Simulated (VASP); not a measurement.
# BaTiO3 (Pm-3m) in VASP: single point with PBE

Aim: the single point of BaTiO3 with PBE.

Program: VASP 6.6.1. These are calculated values, not measurements. Logs are shortened: lines on timing, memory, paths and dates and some standing lists are left out, and cuts for length are marked.

**1. The cell of the first run**

It takes space group Pm-3m (No. 221, cubic). Conventional cell: a = 4.019 Å, b = 4.019 Å, c = 4.019 Å, α = 90.00°, β = 90.00°, γ = 90.00°. Ba (site symmetry m-3m) has 12 O at 2.84 Å and 8 Ti at 3.48 Å within 3.7 Å. Ti (site symmetry m-3m) has 6 O at 2.01 Å within 2.7 Å. Within 2.7 Å of O (site symmetry 4/mmm) lie 2 Ti at 2.01 Å.

**2. Single point, PBE**

Input file INCAR:

```
PREC     = Accurate       # precision mode
ENCUT    = 600            # plane-wave cutoff, eV
EDIFF    = 1E-6           # SCF threshold, eV
ISMEAR   = 0              # smearing method
SIGMA    = 0.02           # smearing width, eV
LREAL    = F              # projectors in reciprocal space
LASPH    = T              # aspherical terms in the spheres
NELM     = 120            # most SCF steps
ALGO     = Normal         # electronic algorithm
ISIF     = 2              # what is computed and relaxed
LWAVE    = F              # write WAVECAR
LCHARG   = T              # write CHGCAR
GGA      = PE             # functional
LELF     = T              # ELF
LVHAR    = T            
NBANDS   = 28             # bands
GGA_COMPAT= F
```

Input file KPOINTS:

```
Automatic mesh
0
Gamma
  8 8 8
```

Input file POSCAR:

```
BaTiO3
1.0
    4.0194531600      0.0000000000      0.0000000000
    0.0000000000      4.0194531600      0.0000000000
    0.0000000000      0.0000000000      4.0194531600
Ba Ti O
1 1 3
Direct
    0.0000000000      0.0000000000      0.0000000000
    0.5000000000      0.5000000000      0.5000000000
    0.5000000000      0.5000000000      0.0000000000
    0.0000000000      0.5000000000      0.5000000000
    0.5000000000      0.0000000000      0.5000000000
```

Potentials or basis: VASP PAW PBE potentials, release 64 (Ba_sv, Ti_sv, O).

Launch:

```
cat potpaw_PBE.64/Ba_sv/POTCAR potpaw_PBE.64/Ti_sv/POTCAR potpaw_PBE.64/O/POTCAR > POTCAR
mpirun -np 1 vasp_std > vasp.out
```

OUTCAR:

```text
PREC = Accurate
   ENCUT = 600
   EDIFF = 1E-6
   ISMEAR = 0
   LREAL = F
   LASPH = T
   NELM = 120
   ISIF = 2
   GGA = PE

 ion  position               nearest neighbor table
   1  0.000  0.000  0.000-   3 2.84   4 2.84   5 2.84   4 2.84   5 2.84   3 2.84   4 2.84   4 2.84
                             3 2.84   5 2.84   5 2.84   3 2.84   2 3.48   2 3.48   2 3.48   2 3.48
   2  0.500  0.500  0.500-   3 2.01   4 2.01   5 2.01   3 2.01   5 2.01   4 2.01   1 3.48   1 3.48
                             1 3.48   1 3.48   1 3.48   1 3.48   1 3.48   1 3.48
   3  0.500  0.500  0.000-   2 2.01   2 2.01   1 2.84   1 2.84   1 2.84   1 2.84
   4  0.000  0.500  0.500-   2 2.01   2 2.01   1 2.84   1 2.84   1 2.84   1 2.84
   5  0.500  0.000  0.500-   2 2.01   2 2.01   1 2.84   1 2.84   1 2.84   1 2.84

  LATTYP: Found a simple cubic cell.
 ALAT       =     4.0194531600

  Lattice vectors:

 A1 = (   4.0194531600,   0.0000000000,   0.0000000000)
 A2 = (   0.0000000000,   4.0194531600,   0.0000000000)
 A3 = (   0.0000000000,   0.0000000000,   4.0194531600)

Analysis of symmetry for initial positions (statically):
=====================================================================
 Subroutine PRICEL returns:
 Original cell was already a primitive cell.

 Routine SETGRP: Setting up the symmetry group for a
 simple cubic supercell.

 Subroutine GETGRP returns: Found 48 space group operations
 (whereof 48 operations were pure point group operations)
 out of a pool of 48 trial point group operations.

The static configuration has the point symmetry O_h .

Analysis of symmetry for dynamics (positions and initial velocities):
=====================================================================
 Subroutine PRICEL returns:
 Original cell was already a primitive cell.

 Routine SETGRP: Setting up the symmetry group for a
 simple cubic supercell.

 Subroutine GETGRP returns: Found 48 space group operations
 (whereof 48 operations were pure point group operations)
 out of a pool of 48 trial point group operations.

The dynamic configuration has the point symmetry O_h .

 Subroutine INISYM returns: Found 48 space group operations
 (whereof 48 operations are pure point group operations),
 and found     1 'primitive' translations

----------------------------------------------------------------------------------------

                                     Primitive cell

  volume of cell :      64.9383

  direct lattice vectors                    reciprocal lattice vectors
     4.019453160  0.000000000  0.000000000     0.248790062  0.000000000  0.000000000
     0.000000000  4.019453160  0.000000000     0.000000000  0.248790062  0.000000000
     0.000000000  0.000000000  4.019453160     0.000000000  0.000000000  0.248790062

  length of vectors
     4.019453160  4.019453160  4.019453160     0.248790062  0.248790062  0.248790062

  position of ions in fractional coordinates (direct lattice)
     0.000000000  0.000000000  0.000000000
     0.500000000  0.500000000  0.500000000
     0.500000000  0.500000000  0.000000000
     0.000000000  0.500000000  0.500000000
     0.500000000  0.000000000  0.500000000

  ion indices of the primitive-cell ions
   primitive index   ion index
                 1           1
                 2           2
                 3           3
                 4           4
                 5           5

----------------------------------------------------------------------------------------

 KPOINTS: Automatic mesh

Automatic generation of k-mesh.
 Grid dimensions read from file:
 generate k-points for:    8    8    8

 Generating k-lattice:

  Cartesian coordinates                     Fractional coordinates (reciprocal lattice)
     0.031098758  0.000000000  0.000000000     0.125000000  0.000000000  0.000000000
     0.000000000  0.031098758  0.000000000     0.000000000  0.125000000  0.000000000
     0.000000000  0.000000000  0.031098758     0.000000000  0.000000000  0.125000000

  Length of vectors
     0.031098758  0.031098758  0.031098758

  Shift w.r.t. Gamma in fractional coordinates (k-lattice)
     0.000000000  0.000000000  0.000000000

 Subroutine IBZKPT returns following result:
 ===========================================

 Found     35 irreducible k-points:

 Following reciprocal coordinates:
            Coordinates               Weight
  0.000000  0.000000  0.000000      1.000000
  0.125000  0.000000  0.000000      6.000000
  0.250000  0.000000  0.000000      6.000000
  0.375000  0.000000  0.000000      6.000000
  0.500000  0.000000  0.000000      3.000000
  0.125000  0.125000  0.000000     12.000000
[... 16 lines left out ...]
  0.375000  0.375000  0.125000     24.000000
  0.500000  0.375000  0.125000     24.000000
 [... further k-points ...]
   k-points           NKPTS =     35   k-points in BZ     NKDIM =     35   number of bands    NBANDS=     28
   number of dos      NEDOS =    301   number of ions     NIONS =      5
   total plane-waves  NPLWV =  32768
   dimension x,y,z NGX =    32 NGY =   32 NGZ =   32
   dimension x,y,z NGXF=    64 NGYF=   64 NGZF=   64
   ions per type =               1   1   3
   NGX,Y,Z   is equivalent  to a cutoff of  13.24, 13.24, 13.24 a.u.
   NGXF,Y,Z  is equivalent  to a cutoff of  26.47, 26.47, 26.47 a.u.
 SYSTEM =  unknown system
   PREC   = accura    normal or accurate (medium, high low for compatibility)
   ISTART =      0    job   : 0-new  1-cont  2-samecut
   ICHARG =      2    charge: 1-file 2-atom 10-const
   ISPIN  =      1    spin polarized calculation?
   LNONCOLLINEAR =      F non collinear calculations
   LSORBIT =      F    spin-orbit coupling
   LASPH  =      T    aspherical Exc in radial PAW
   ENCUT  =  600.0 eV  44.10 Ry    6.64 a.u.   8.03  8.03  8.03*2*pi/ulx,y,z
   NELM   =    120;   NELMIN=  2; NELMDL= -5     # of ELM steps
   EDIFF  = 0.1E-05   stopping-criterion for ELM
   LREAL  =      F    real-space projection
   EDIFFG = 0.1E-04   stopping-criterion for IOM
   NSW    =      0    number of steps for IOM
   IBRION =     -1    ionic relax: 0-MD 1-quasi-New 2-CG
   NFREE  =      0    steps in history (QN), initial steepest desc. (CG)
   ISIF   =      2    stress and relaxation
   ISYM   =      2    0-nonsym 1-usesym 2-fastsym
   POTIM  = 0.5000    time-step for ionic-motion
   TEBEG  =    0.0;   TEEND  =   0.0 temperature during run
   PSTRESS=    0.0 pullay stress
   NELECT =      40.0000    total number of electrons
   NUPDOWN=      -1.0000    fix difference up-down
   EMIN   =  10.00;   EMAX   =-10.00  energy-range for DOS
   EFERMI =   0.00;   METHOD = LEGACY
   ISMEAR =     0;   SIGMA  =   0.02  broadening in eV -4-tet -1-fermi 0-gaus
   EFERMI_NEDOS =   21; number of points for ismear=-14 and -15
   IALGO  =     38    algorithm
   IMIX   =      4    mixing-type and parameters
     AMIX     =   0.40;   BMIX     =  1.00
     AMIX_MAG =   1.60;   BMIX_MAG =  1.00
  volume/ion in A,a.u.               =      12.99        87.65
  Fermi-wavevector in a.u.,A,eV,Ry     =   1.392925  2.632247 26.398584  1.940241
  Thomas-Fermi vector in A             =   2.516621
   LORBIT       =      0    0 simple, 1 ext, 2 COOP (PROOUT), +10 PAW based schemes
   GGA     = PE    functional components
   LHFCALC =     F    Hartree Fock is set to
   AEXX    =    0.0000 exact exchange contribution
   IVDW    =     0    specifies the selected vdW correction
   LEPSILON=     F    determine dielectric tensor
   LRPA    =     F    only Hartree local field effects (RPA)
 non-spin polarized calculation
 Gauss-broadening in eV      SIGMA  =   0.02
  energy-cutoff  :      600.00
  volume of cell :       64.94
 maximum number of plane-waves:      2216
   NGX = 17   NGY = 17   NGZ = 17

 number of electron      40.0000005 magnetization

 Free energy of the ion-electron system (eV)
  ---------------------------------------------------
  ext. energy  EPLUGINS =         0.00000000
  ---------------------------------------------------
  free energy    TOTEN  =       -39.98849548 eV

  energy without entropy =      -39.98849548  energy(sigma->0) =      -39.98849548

 E-fermi :   3.9795     XC(G=0): -11.1931

 val. band max:        3.7350276475   @ k =   0.5000   0.5000   0.5000
 cond. band min:       5.4552432447   @ k =   0.0000   0.0000   0.0000
 fundamental gap:      1.7202155972
 Fermi energy:         3.9794684364

 k-point     1 :       0.0000    0.0000    0.0000
  band No.  band energies     occupation
      1     -52.9558      2.00000
      2     -29.1603      2.00000
      3     -29.1603      2.00000
      4     -29.1603      2.00000
      5     -21.1069      2.00000
      6     -13.1290      2.00000
[... 20 lines left out ...]
     27       8.7726      0.00000
     28      10.9822      0.00000

 k-point     2 :       0.1250    0.0000    0.0000
  band No.  band energies     occupation
      1     -52.9557      2.00000
      2     -29.1675      2.00000
      3     -29.1600      2.00000
      4     -29.1600      2.00000
      5     -21.0909      2.00000
      6     -13.1345      2.00000
[... 20 lines left out ...]
     27       9.0759      0.00000
     28      11.3547      0.00000

 k-point     3 :       0.2500    0.0000    0.0000
  band No.  band energies     occupation
      1     -52.9553      2.00000
      2     -29.1848      2.00000
      3     -29.1594      2.00000
      4     -29.1594      2.00000
      5     -21.0519      2.00000
      6     -13.1912      2.00000
[... 20 lines left out ...]
     27       9.8736      0.00000
     28      12.0458      0.00000

 k-point     4 :       0.3750    0.0000    0.0000
  band No.  band energies     occupation
      1     -52.9550      2.00000
      2     -29.2021      2.00000
      3     -29.1587      2.00000
      4     -29.1587      2.00000
      5     -21.0121      2.00000
      6     -13.2877      2.00000
[... 578 lines left out ...]
     27      12.0174      0.00000
     28      12.1701      0.00000

 k-point    23 :       0.3750    0.3750    0.1250
  band No.  band energies     occupation
      1     -52.9541      2.00000
      2     -29.1994      2.00000
      3     -29.1991      2.00000
      4     -29.1642      2.00000
      5     -20.9357      2.00000
      6     -12.8535      2.00000
[... 20 lines left out ...]
     27      11.9215      0.00000
     28      12.5413      0.00000

 k-point    24 :       0.5000    0.3750    0.1250
  band No.  band energies     occupation
      1     -52.9539      2.00000
      2     -29.2062      2.00000
      3     -29.1988      2.00000
      4     -29.1639      2.00000
      5     -20.9244      2.00000
      6     -12.7982      2.00000
[... 20 lines left out ...]
     27      11.8656      0.00000
     28      12.6595      0.00000

 [... further k-points ...]
[... 5 lines left out ...]
  --------------------------------------------------------------------------------------
  -------------------------------------------------------------------------------------
  Total        0.6182982      0.6182982      0.6182982      0.0000000      0.0000000     -0.0000000
  in kB       15.2548388     15.2548388     15.2548388      0.0000000      0.0000000     -0.0000000
  external PRESSURE =      15.2548388 kB  Pullay stress =       0.0000000 kB

 VOLUME and BASIS-vectors are now :
 -----------------------------------------------------------------------------
  energy-cutoff  :      600.00
  volume of cell :       64.94
      direct lattice vectors                 reciprocal lattice vectors
     4.019453160  0.000000000  0.000000000     0.248790062  0.000000000  0.000000000
     0.000000000  4.019453160  0.000000000     0.000000000  0.248790062  0.000000000
     0.000000000  0.000000000  4.019453160     0.000000000  0.000000000  0.248790062

 POSITION                                       TOTAL-FORCE (eV/Angst)
 -----------------------------------------------------------------------------------
      0.00000      0.00000      0.00000         0.000000      0.000000      0.000000
      2.00973      2.00973      2.00973         0.000000      0.000000      0.000000
      2.00973      2.00973      0.00000         0.000000      0.000000      0.000000
      0.00000      2.00973      2.00973         0.000000      0.000000      0.000000
      2.00973      0.00000      2.00973         0.000000      0.000000      0.000000
 -----------------------------------------------------------------------------------
    total drift:                                0.000000     -0.000000     -0.000000

  FREE ENERGIE OF THE ION-ELECTRON SYSTEM (eV)
  ---------------------------------------------------
  free  energy   TOTEN  =       -39.9884954798 eV

  energy  without entropy=      -39.9884954798  energy(sigma->0) =      -39.98849548
```

Run time: 64 s. Hardware: 1 thread of Intel Xeon 8481C, shared host; peak memory 0.23 GiB.

Results:

```yaml
Free_energy: -39.9885 eV
Pressure: 1.5 GPa
Band_gap_on_the_k_mesh: 1.72 eV (least direct gap 1.88 eV)
```

Caveat: spin-orbit coupling is left out, which moves the levels of the heavy elements. A k mesh can miss the band edges.
